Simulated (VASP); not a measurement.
Here is a VASP 6.6.1 calculation.

The input INCAR:

```
ALGO = Normal
EDIFF = 1E-6
ENCUT = 520
GGA = PE
ISIF = 2
ISMEAR = -1
LASPH = True
LCHARG = False
LREAL = False
LWAVE = False
NBANDS = 43
NELM = 100
PREC = Accurate
SIGMA = 0.05
```

File KPOINTS:

```
k-points
0
Gamma
  5 5 3
```

POSCAR

```
RbSnAu
1.0
    4.7192707891     -0.0000000027      0.0000000000
   -2.3596353922      4.0870083920      0.0000000000
    0.0000000000      0.0000000000     11.4274340270
Rb Sn Au
2 2 2
Direct
    0.0000000000      0.0000000000      0.5000000000
    0.0000000000      0.0000000000      0.0000000000
    0.6666666667      0.3333333333      0.7500000000
    0.3333333333      0.6666666667      0.2500000000
    0.6666666667      0.3333333333      0.2500000000
    0.3333333333      0.6666666667      0.7500000000
```

Potentials or basis: VASP PAW PBE potentials, release 64 (Rb_sv, Sn_d, Au).

Run with:

```bash
$ cat potpaw_PBE.64/Rb_sv/POTCAR potpaw_PBE.64/Sn_d/POTCAR potpaw_PBE.64/Au/POTCAR > POTCAR
$ mpirun -np 1 vasp_std > vasp.out
```

(1) What does it give for the band gap on the k mesh?

(2) Estimate the pressure.

Answers

(1) zero (bands 34 and 35 overlap by 1.95 eV).

(2) 0.0 GPa.

Caveat: spin-orbit coupling is left out, which moves the levels of the heavy elements.

Run time: the PBE single point behind this (6 atoms in its input) needed 65 s on one MPI rank of AMD EPYC 9R45 (Zen 5). The host was shared with other jobs, which can slow a run.
